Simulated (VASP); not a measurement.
Crystal: PbF2.

```
Pb F
1.0
     0.00000    2.95795    2.95795
     2.95795    0.00000    2.95795
     2.95795    2.95795    0.00000
Pb F
1 2
Direct
  0.00000 0.00000 0.00000
  0.75000 0.75000 0.75000
  0.25000 0.25000 0.25000
```

| Item | Value |
| --- | --- |
| Program | VASP 6.6.1 |
| Task | relaxation of cell and atoms |
| Functional | LDA |
| Potentials or basis | VASP PAW LDA potentials, release 64 (Pb_d, F) |
| Cutoff | 600 eV |
| k mesh | 6 × 6 × 6 |
| Occupations | gaussian, width 0.02 eV |
| Spin | no spin polarisation |

At the start: pressure -4.2 GPa; volume 17.25 Å³/atom.

Q: Where does the relaxation end?

A: Over 3 steps the energy falls by 12.5 meV/atom and the volume is 16.34 Å³/atom (-5.3 %); space group Fm-3m (No. 225, to 0.1 Å) before and after.

The path:
```tsv
step	energy change (eV)	largest force (eV/Å)	pressure (GPa)	volume (Å³)
1	0.0000	0.0000	-4.19	51.76
2	-0.0357	0.0000	1.08	48.45
3	-0.0376	0.0000	0.00	49.03
```

Final structure:
```
Pb F
1.0
     0.00000    2.90499    2.90499
     2.90499    0.00000    2.90499
     2.90499    2.90499    0.00000
Pb F
1 2
Direct
  0.00000 0.00000 0.00000
  0.75000 0.75000 0.75000
  0.25000 0.25000 0.25000
```

Cost: the LDA cell relaxation behind this (3 atoms in its input) needed 56 s of wall time on one MPI rank of Intel Xeon 8481C. Launch command: `mpirun -np 1 vasp_std > vasp.out`. The host was shared, so the time is rough.
